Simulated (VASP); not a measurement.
Wanted: the native input for a VASP 6.6.1 run.

| Item | Value |
| --- | --- |
| Task | single point |
| Functional | PBE |
| Potentials or basis | VASP PAW PBE potentials, release 64 (K_sv, Ag, Mo_sv, F) |
| Cutoff | 520 eV |
| k mesh | 4 × 4 × 4 |
| Occupations | gaussian, width 0.1 eV |
| Spin | collinear spin |
| Starting moments | [0.0, 0.0, 0.0, 1.0, 0.0, 0.0, 0.0, 0.0, 0.0, 0.0] μB |
| Dipole correction | no |
| Further INCAR settings | ALGO = Normal; EDIFF = 1e-06; NBANDS = 58 |

The structure of K2AgMoF6 lies in POSCAR:

```
K2AgMoF6
1.0
    0.0000000000      4.4781794107      4.4781794107
    4.4781794107      0.0000000000      4.4781794107
    4.4781794107      4.4781794107      0.0000000000
K Ag Mo F
2 1 1 6
Direct
    0.2500000000      0.2500000000      0.2500000000
    0.7500000000      0.7500000000      0.7500000000
    0.5000000000      0.5000000000      0.5000000000
    0.0000000000      0.0000000000      0.0000000000
    0.2313485000      0.2313485000      0.7686515000
    0.2313485000      0.7686515000      0.7686515000
    0.7686515000      0.7686515000      0.2313485000
    0.2313485000      0.7686515000      0.2313485000
    0.7686515000      0.2313485000      0.7686515000
    0.7686515000      0.2313485000      0.2313485000
```

One way to write it, as run:

INCAR

```
SYSTEM = K2AgMoF6
PREC     = Accurate       ! precision mode
ENCUT    = 520            ! plane-wave cutoff, eV
EDIFF    = 1E-6           ! SCF threshold, eV
ISMEAR   = 0              ! smearing method
SIGMA    = 0.1            ! smearing width, eV
LREAL    = .False.        ! projectors in reciprocal space
LASPH    = .True.         ! aspherical terms in the spheres
NELM     = 150            ! most SCF steps
ALGO     = Normal         ! electronic algorithm
ISIF     = 2              ! what is computed and relaxed
LWAVE    = .False.        ! write WAVECAR
LCHARG   = .False.        ! write CHGCAR
ISPIN    = 2              ! spin polarisation
MAGMOM   = 0 0 0 1 0 0 0 0 0 0 ! initial moments
LORBIT   = 11             ! projections on sites
LMAXMIX  = 4              ! l up to which the mixer works
GGA      = PE             ! functional
NBANDS   = 58             ! bands
```

KPOINTS

```
Automatic mesh
0
Gamma
  4 4 4
  0 0 0
```

Potentials or basis: VASP PAW PBE potentials, release 64 (K_sv, Ag, Mo_sv, F).

Run with:

```sh
$ cat potpaw_PBE.64/K_sv/POTCAR potpaw_PBE.64/Ag/POTCAR potpaw_PBE.64/Mo_sv/POTCAR potpaw_PBE.64/F/POTCAR > POTCAR
$ mpirun -np 1 vasp_std > vasp.out
```

It gave:

```yaml
Pressure: -0.6 GPa
Largest_force: 0.099 eV/Å
Band_gap_on_the_k_mesh: 0.90 eV (least direct gap 0.94 eV)
Net_moment: 3.00 μB per cell
Site_moments: K +0.00; Ag -0.00; Mo +2.54; F +0.04 μB
Valence_electrons_inside_the_program's_atomic_spheres: K 7.53; Ag 9.68; Mo 12.08; F 6.08
```

It took 4.9 min on 1 thread of Intel(R) Xeon(R) Platinum 8259CL CPU @ 2.50GHz (Skylake/Cascade Lake), on a shared host, peak memory 0.48 GiB.
